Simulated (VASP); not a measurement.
# CsBr (Pm-3m) in VASP: notebook

The runs below take CsBr through single point, with PBE, PBEsol.

Everything below comes from runs of VASP 6.6.1. Logs are shortened: lines on timing, memory, paths and dates and some standing lists are left out, and cuts for length are marked.

## Step 1: The cell of the first run

It takes space group Pm-3m (No. 221, cubic). Conventional cell: a = 4.320 Å, b = 4.320 Å, c = 4.320 Å, α = 90.00°, β = 90.00°, γ = 90.00°. Cs (site symmetry m-3m) has 8 Br at 3.74 Å and 6 Cs at 4.32 Å within 4.9 Å. Br (site symmetry m-3m) has 8 Cs at 3.74 Å and 6 Br at 4.32 Å within 4.9 Å.

## Step 2: Single point, PBE

INCAR reads:

```
PREC = Accurate
ENCUT = 500
EDIFF = 1E-6
ISMEAR = 0
SIGMA = 0.01
LREAL = False
LASPH = True
NELM = 120
ALGO = Normal
ISIF = 2
LWAVE = False
LCHARG = True
GGA = PE
LELF = True
LVHAR = True
NBANDS = 15
GGA_COMPAT = False
```

KPOINTS reads:

```
Automatic mesh
0
Gamma
  2 2 2
```

POSCAR reads:

```
CsBr
1.0
    4.3196005605      0.0000000000      0.0000000000
    0.0000000000      4.3196005605      0.0000000000
    0.0000000000      0.0000000000      4.3196005605
Cs Br
1 1
Direct
    0.0000000000      0.0000000000      0.0000000000
    0.5000000000      0.5000000000      0.5000000000
```

Potentials or basis: VASP PAW PBE potentials, release 64 (Cs_sv, Br).

Run with:

```bash
cat potpaw_PBE.64/Cs_sv/POTCAR potpaw_PBE.64/Br/POTCAR > POTCAR
mpirun -np 1 vasp_std > vasp.out
```

OUTCAR:

```text
PREC = Accurate
   ENCUT = 500
   EDIFF = 1E-6
   ISMEAR = 0
   LREAL = False
   LASPH = True
   NELM = 120
   ISIF = 2
   GGA = PE

 ion  position               nearest neighbor table
   1  0.000  0.000  0.000-
   2  0.500  0.500  0.500-

  LATTYP: Found a simple cubic cell.
 ALAT       =     4.3196005605

  Lattice vectors:

 A1 = (   4.3196005605,   0.0000000000,   0.0000000000)
 A2 = (   0.0000000000,   4.3196005605,   0.0000000000)
 A3 = (   0.0000000000,   0.0000000000,   4.3196005605)

Analysis of symmetry for initial positions (statically):
=====================================================================
 Subroutine PRICEL returns:
 Original cell was already a primitive cell.

 Routine SETGRP: Setting up the symmetry group for a
 simple cubic supercell.

 Subroutine GETGRP returns: Found 48 space group operations
 (whereof 48 operations were pure point group operations)
 out of a pool of 48 trial point group operations.

The static configuration has the point symmetry O_h .

Analysis of symmetry for dynamics (positions and initial velocities):
=====================================================================
 Subroutine PRICEL returns:
 Original cell was already a primitive cell.

 Routine SETGRP: Setting up the symmetry group for a
 simple cubic supercell.

 Subroutine GETGRP returns: Found 48 space group operations
 (whereof 48 operations were pure point group operations)
 out of a pool of 48 trial point group operations.

The dynamic configuration has the point symmetry O_h .

 Subroutine INISYM returns: Found 48 space group operations
 (whereof 48 operations are pure point group operations),
 and found     1 'primitive' translations

----------------------------------------------------------------------------------------

                                     Primitive cell

  volume of cell :      80.5992

  direct lattice vectors                    reciprocal lattice vectors
     4.319600560  0.000000000  0.000000000     0.231502887  0.000000000  0.000000000
     0.000000000  4.319600560  0.000000000     0.000000000  0.231502887  0.000000000
     0.000000000  0.000000000  4.319600560     0.000000000  0.000000000  0.231502887

  length of vectors
     4.319600560  4.319600560  4.319600560     0.231502887  0.231502887  0.231502887

  position of ions in fractional coordinates (direct lattice)
     0.000000000  0.000000000  0.000000000
     0.500000000  0.500000000  0.500000000

  ion indices of the primitive-cell ions
   primitive index   ion index
                 1           1
                 2           2

----------------------------------------------------------------------------------------

 KPOINTS: Automatic mesh

Automatic generation of k-mesh.
 Grid dimensions read from file:
 generate k-points for:    2    2    2

 Generating k-lattice:

  Cartesian coordinates                     Fractional coordinates (reciprocal lattice)
     0.115751443  0.000000000  0.000000000     0.500000000  0.000000000  0.000000000
     0.000000000  0.115751443  0.000000000     0.000000000  0.500000000  0.000000000
     0.000000000  0.000000000  0.115751443     0.000000000  0.000000000  0.500000000

  Length of vectors
     0.115751443  0.115751443  0.115751443

  Shift w.r.t. Gamma in fractional coordinates (k-lattice)
     0.000000000  0.000000000  0.000000000

 Subroutine IBZKPT returns following result:
 ===========================================

 Found      4 irreducible k-points:

 Following reciprocal coordinates:
            Coordinates               Weight
  0.000000  0.000000  0.000000      1.000000
  0.500000  0.000000  0.000000      3.000000
  0.500000  0.500000  0.000000      3.000000
  0.500000  0.500000  0.500000      1.000000
   k-points           NKPTS =      4   k-points in BZ     NKDIM =      4   number of bands    NBANDS=     15
   number of dos      NEDOS =    301   number of ions     NIONS =      2
   total plane-waves  NPLWV =  32768
   dimension x,y,z NGX =    32 NGY =   32 NGZ =   32
   dimension x,y,z NGXF=    64 NGYF=   64 NGZF=   64
   ions per type =               1   1
   NGX,Y,Z   is equivalent  to a cutoff of  12.32, 12.32, 12.32 a.u.
   NGXF,Y,Z  is equivalent  to a cutoff of  24.63, 24.63, 24.63 a.u.
 SYSTEM =  unknown system
   PREC   = accura    normal or accurate (medium, high low for compatibility)
   ISTART =      0    job   : 0-new  1-cont  2-samecut
   ICHARG =      2    charge: 1-file 2-atom 10-const
   ISPIN  =      1    spin polarized calculation?
   LNONCOLLINEAR =      F non collinear calculations
   LSORBIT =      F    spin-orbit coupling
   LASPH  =      T    aspherical Exc in radial PAW
   ENCUT  =  500.0 eV  36.75 Ry    6.06 a.u.   7.88  7.88  7.88*2*pi/ulx,y,z
   NELM   =    120;   NELMIN=  2; NELMDL= -5     # of ELM steps
   EDIFF  = 0.1E-05   stopping-criterion for ELM
   LREAL  =      F    real-space projection
   EDIFFG = 0.1E-04   stopping-criterion for IOM
   NSW    =      0    number of steps for IOM
   IBRION =     -1    ionic relax: 0-MD 1-quasi-New 2-CG
   NFREE  =      0    steps in history (QN), initial steepest desc. (CG)
   ISIF   =      2    stress and relaxation
   ISYM   =      2    0-nonsym 1-usesym 2-fastsym
   POTIM  = 0.5000    time-step for ionic-motion
   TEBEG  =    0.0;   TEEND  =   0.0 temperature during run
   PSTRESS=    0.0 pullay stress
   NELECT =      16.0000    total number of electrons
   NUPDOWN=      -1.0000    fix difference up-down
   EMIN   =  10.00;   EMAX   =-10.00  energy-range for DOS
   EFERMI =   0.00;   METHOD = LEGACY
   ISMEAR =     0;   SIGMA  =   0.01  broadening in eV -4-tet -1-fermi 0-gaus
   EFERMI_NEDOS =   21; number of points for ismear=-14 and -15
   IALGO  =     38    algorithm
   IMIX   =      4    mixing-type and parameters
     AMIX     =   0.40;   BMIX     =  1.00
     AMIX_MAG =   1.60;   BMIX_MAG =  1.00
  volume/ion in A,a.u.               =      40.30       271.96
  Fermi-wavevector in a.u.,A,eV,Ry     =   0.955003  1.804693 12.408922  0.912030
  Thomas-Fermi vector in A             =   2.083801
   LORBIT       =      0    0 simple, 1 ext, 2 COOP (PROOUT), +10 PAW based schemes
   GGA     = PE    functional components
   LHFCALC =     F    Hartree Fock is set to
   AEXX    =    0.0000 exact exchange contribution
   IVDW    =     0    specifies the selected vdW correction
   LEPSILON=     F    determine dielectric tensor
   LRPA    =     F    only Hartree local field effects (RPA)
 non-spin polarized calculation
 Gauss-broadening in eV      SIGMA  =   0.01
  energy-cutoff  :      500.00
  volume of cell :       80.60
 maximum number of plane-waves:      2103
 NGX is ok and might be reduce to    32
   NGX = 15   NGY = 15   NGZ = 15

 number of electron      16.0000001 magnetization

 Free energy of the ion-electron system (eV)
  ---------------------------------------------------
  ext. energy  EPLUGINS =         0.00000000
  ---------------------------------------------------
  free energy    TOTEN  =        -5.86400068 eV

  energy without entropy =       -5.86400068  energy(sigma->0) =       -5.86400068

 E-fermi :  -0.2716     XC(G=0):  -7.9430

 val. band max:       -0.3189141756   @ k =   0.5000   0.5000   0.0000
 cond. band min:       4.0512857784   @ k =   0.0000   0.0000   0.0000
 fundamental gap:      4.3701999540
 Fermi energy:        -0.2716042884

 k-point     1 :       0.0000    0.0000    0.0000
  band No.  band energies     occupation
      1     -20.2392      2.00000
      2     -12.6378      2.00000
      3      -6.8417      2.00000
      4      -6.8417      2.00000
      5      -6.8417      2.00000
      6      -0.3297      2.00000
      7      -0.3297      2.00000
      8      -0.3297      2.00000
      9       4.0513      0.00000
     10       4.5399      0.00000
     11       4.5399      0.00000
     12       8.6320      0.00000
     13       8.6320      0.00000
     14       8.6320      0.00000
     15      11.6324      0.00000

 k-point     2 :       0.5000    0.0000    0.0000
  band No.  band energies     occupation
      1     -20.1909      2.00000
      2     -12.6517      2.00000
      3      -7.2039      2.00000
      4      -6.7457      2.00000
      5      -6.7457      2.00000
      6      -1.6160      2.00000
      7      -0.5245      2.00000
      8      -0.5245      2.00000
      9       5.5075      0.00000
     10       6.8138      0.00000
     11       7.2705      0.00000
     12       7.9710      0.00000
     13       8.3917      0.00000
     14       8.3917      0.00000
     15       9.3154      0.00000

 k-point     3 :       0.5000    0.5000    0.0000
  band No.  band energies     occupation
      1     -20.1491      2.00000
      2     -12.5388      2.00000
      3      -7.3889      2.00000
      4      -7.3889      2.00000
      5      -6.6851      2.00000
      6      -0.9008      2.00000
      7      -0.9008      2.00000
      8      -0.3189      2.00000
      9       4.8500      0.00000
     10       5.1000      0.00000
     11       6.8022      0.00000
     12       6.8022      0.00000
     13      10.5760      0.00000
     14      10.5946      0.00000
     15      10.5946      0.00000

 k-point     4 :       0.5000    0.5000    0.5000
  band No.  band energies     occupation
      1     -20.1096      2.00000
      2     -12.4654      2.00000
      3      -7.2231      2.00000
      4      -7.2231      2.00000
      5      -7.2231      2.00000
      6      -1.4612      2.00000
      7      -1.4612      2.00000
      8      -1.4612      2.00000
      9       7.8348      0.00000
     10       7.8348      0.00000
     11       7.8348      0.00000
     12       8.6790      0.00000
     13       8.6790      0.00000
     14       8.6790      0.00000
     15      10.7642      0.00000

------------------------ aborting loop because EDIFF is reached ----------------------------------------

  FORCE on cell =-STRESS in cart. coord.  units (eV):
  Direction    XX          YY          ZZ          XY          YZ          ZX
  --------------------------------------------------------------------------------------
  -------------------------------------------------------------------------------------
  Total        0.7620578      0.7620578      0.7620578      0.0000000      0.0000000     -0.0000000
  in kB       15.1484339     15.1484339     15.1484339      0.0000000      0.0000000     -0.0000000
  external PRESSURE =      15.1484339 kB  Pullay stress =       0.0000000 kB

 VOLUME and BASIS-vectors are now :
 -----------------------------------------------------------------------------
  energy-cutoff  :      500.00
  volume of cell :       80.60
      direct lattice vectors                 reciprocal lattice vectors
     4.319600560  0.000000000  0.000000000     0.231502887  0.000000000  0.000000000
     0.000000000  4.319600560  0.000000000     0.000000000  0.231502887  0.000000000
     0.000000000  0.000000000  4.319600560     0.000000000  0.000000000  0.231502887

 POSITION                                       TOTAL-FORCE (eV/Angst)
 -----------------------------------------------------------------------------------
      0.00000      0.00000      0.00000         0.000000      0.000000      0.000000
      2.15980      2.15980      2.15980         0.000000      0.000000      0.000000
 -----------------------------------------------------------------------------------
    total drift:                                0.000000      0.000000     -0.000000

  FREE ENERGIE OF THE ION-ELECTRON SYSTEM (eV)
  ---------------------------------------------------
  free  energy   TOTEN  =        -5.8640006775 eV

  energy  without entropy=       -5.8640006775  energy(sigma->0) =       -5.86400068
```

It took 11 s on 1 thread of AMD EPYC 7R13, shared host; peak memory 0.14 GiB.

What came out:

| Item | Value |
| --- | --- |
| Free energy | -5.8640 eV |
| Pressure | 1.5 GPa |
| Band gap on the k mesh | 4.37 eV (least direct gap 4.38 eV) |

Levels at points of the mesh, in eV from the valence-band top:
| k point | band 4 | band 5 | band 6 | band 7 | band 8 | band 9 | band 10 | band 11 | band 12 | band 13 |
| --- | --- | --- | --- | --- | --- | --- | --- | --- | --- | --- |
| (0.00, 0.00, 0.00) | -6.52 | -6.52 | -0.01 | -0.01 | -0.01 | 4.37 | 4.86 | 4.86 | 8.95 | 8.95 |
| (0.50, 0.00, 0.00) | -6.43 | -6.43 | -1.30 | -0.21 | -0.21 | 5.83 | 7.13 | 7.59 | 8.29 | 8.71 |
| (0.50, 0.50, 0.00) | -7.07 | -6.37 | -0.58 | -0.58 | 0.00 | 5.17 | 5.42 | 7.12 | 7.12 | 10.89 |
| (0.50, 0.50, 0.50) | -6.90 | -6.90 | -1.14 | -1.14 | -1.14 | 8.15 | 8.15 | 8.15 | 9.00 | 9.00 |

Caveat: the k points lie up to 0.73 Å⁻¹ apart; spin-orbit coupling is left out, which moves the levels of the heavy elements.

## Step 3: Single point, PBE

INCAR is that of step 2.

KPOINTS reads:

```
Automatic mesh
0
Gamma
  4 4 4
```

POSCAR is that of step 2.

Potentials or basis: VASP PAW PBE potentials, release 64 (Cs_sv, Br).

Run with:

```bash
cat potpaw_PBE.64/Cs_sv/POTCAR potpaw_PBE.64/Br/POTCAR > POTCAR
mpirun -np 1 vasp_std > vasp.out
```

Run time: 16 s. Hardware: 1 thread of AMD EPYC 7R13, shared host; peak memory 0.15 GiB.

The run converged. Its results:

```
Free energy            : -6.0141 eV
Pressure               : 0.7 GPa
Band gap on the k mesh : 4.42 eV (least direct gap 4.43 eV)
```

Levels at points of the mesh, in eV from the valence-band top:
| k point | band 6 | band 7 | band 8 | band 9 | band 10 | band 11 |
| --- | --- | --- | --- | --- | --- | --- |
| (0.00, 0.00, 0.00) | -0.01 | -0.01 | -0.01 | 4.42 | 4.93 | 4.93 |
| (0.50, 0.00, 0.00) | -1.28 | -0.20 | -0.20 | 5.91 | 7.19 | 7.63 |
| (0.50, 0.50, 0.00) | -0.57 | -0.57 | 0.00 | 5.25 | 5.48 | 7.20 |
| (0.50, 0.50, 0.50) | -1.13 | -1.13 | -1.13 | 8.21 | 8.21 | 8.21 |

Caveat: spin-orbit coupling is left out, which moves the levels of the heavy elements.

## Step 4: Single point, PBEsol

INCAR reads:

```
ALGO = Normal
EDIFF = 1E-6
ENCUT = 500
GGA = PS
GGA_COMPAT = F
ISIF = 2
ISMEAR = 0
LASPH = T
LCHARG = F
LREAL = F
LWAVE = F
NBANDS = 15
NELM = 120
PREC = Accurate
SIGMA = 0.01
```

KPOINTS reads:

```
k-points
0
Gamma
  4 4 4
```

POSCAR is that of step 3.

Run with:

```bash
cat potpaw_PBE.64/Cs_sv/POTCAR potpaw_PBE.64/Br/POTCAR > POTCAR
mpirun -np 1 vasp_std > vasp.out
```

Run time: 14 s. Hardware: 1 thread of AMD EPYC 7R13, shared host; peak memory 0.15 GiB.

The run converged. Its results:

| Item | Value |
| --- | --- |
| Free energy | -6.3373 eV |
| Pressure | -0.7 GPa |
| Band gap on the k mesh | 4.24 eV (least direct gap 4.24 eV) |

Levels at points of the mesh, in eV from the valence-band top:
| k point | band 4 | band 5 | band 6 | band 7 | band 8 | band 9 | band 10 | band 11 | band 12 | band 13 |
| --- | --- | --- | --- | --- | --- | --- | --- | --- | --- | --- |
| (0.00, 0.00, 0.00) | -6.37 | -6.37 | -0.01 | -0.01 | -0.01 | 4.24 | 4.82 | 4.82 | 9.03 | 9.03 |
| (0.50, 0.00, 0.00) | -6.27 | -6.27 | -1.32 | -0.21 | -0.21 | 5.83 | 7.09 | 7.47 | 8.18 | 8.75 |
| (0.50, 0.50, 0.00) | -6.94 | -6.21 | -0.58 | -0.58 | 0.00 | 5.12 | 5.36 | 7.13 | 7.13 | 10.79 |
| (0.50, 0.50, 0.50) | -6.77 | -6.77 | -1.16 | -1.16 | -1.16 | 8.15 | 8.15 | 8.15 | 8.92 | 8.92 |

Caveat: the PAW data sets were made with another functional, which shifts forces and pressure a little; spin-orbit coupling is left out, which moves the levels of the heavy elements. PBEsol gaps usually lie below the measured ones, often by a third to a half.

## Step 5: The runs side by side

```csv
level,k mesh,gap on the mesh (eV),pressure (GPa)
PBE,2 × 2 × 2,4.37,1.5
PBE,4 × 4 × 4,4.42,0.7
PBEsol,4 × 4 × 4,4.24,-0.7
```

Alike in all rows: task single point; potentials or basis VASP PAW PBE potentials, release 64 (Cs_sv, Br); no spin polarisation; cell as given; cutoff (eV) 500; smearing gaussian 0.01 eV.

Caveats: some runs use coarse meshes; spin-orbit coupling is left out, which moves the levels of the heavy elements; the PAW data sets were made with another functional, which shifts forces and pressure a little (at least some runs).

Total energies depend on the potentials used, so only differences within one code and one set of settings carry meaning.
